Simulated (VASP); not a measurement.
Here is a VASP 6.6.1 calculation.

File INCAR:

```
SYSTEM = RaSbPt
  PREC = Accurate
  ENCUT = 500
  EDIFF = 1E-6
  ISMEAR = 0
  SIGMA = 0.05
  LREAL = .False.
  LASPH = .True.
  NELM = 120
  ALGO = Normal
  ISIF = 2
  LWAVE = .False.
  LCHARG = .True.
  GGA = PE
  LELF = .True.
  LVHAR = .True.
  NBANDS = 20
  GGA_COMPAT = .False.
```

The input KPOINTS:

```
Automatic mesh
0
Gamma
  4 4 4
  0 0 0
```

File POSCAR:

```
RaSbPt
1.0
    4.7552646754      0.0000000000      0.0000000000
   -2.3776323377      4.1181800106      0.0000000000
    0.0000000000      0.0000000000      5.5823609465
Ra Pt Sb
1 1 1
Direct
    0.0000000000      0.0000000000      0.0000000000
    0.3333333333      0.6666666667      0.5000000000
    0.6666666667      0.3333333333      0.5000000000
```

Potentials or basis: VASP PAW PBE potentials, release 64 (Ra_sv, Pt, Sb).

The run is started by

```sh
$ cat potpaw_PBE.64/Ra_sv/POTCAR potpaw_PBE.64/Pt/POTCAR potpaw_PBE.64/Sb/POTCAR > POTCAR
$ mpirun -np 1 vasp_std > vasp.out
```

Q: What does it give for the band gap on the k mesh?

A: Zero (an odd number of electrons rules out a gap without spin polarisation).

Q: Predict the pressure.

A: -5.2 GPa.

Stress tensor (GPa, compression positive):
```
-5.32  0.00  0.00
 0.00 -5.32  0.00
 0.00  0.00 -5.10
```

Caveat: the k points lie up to 0.38 Å⁻¹ apart, too coarse for converged energies and pressures of a metal; spin-orbit coupling is left out, which moves the levels of the heavy elements.

Run time: the PBE single point behind this (3 atoms in its input) took 64 s of wall time on one MPI rank of Intel Xeon 8259CL. The host was shared, so the time is rough.
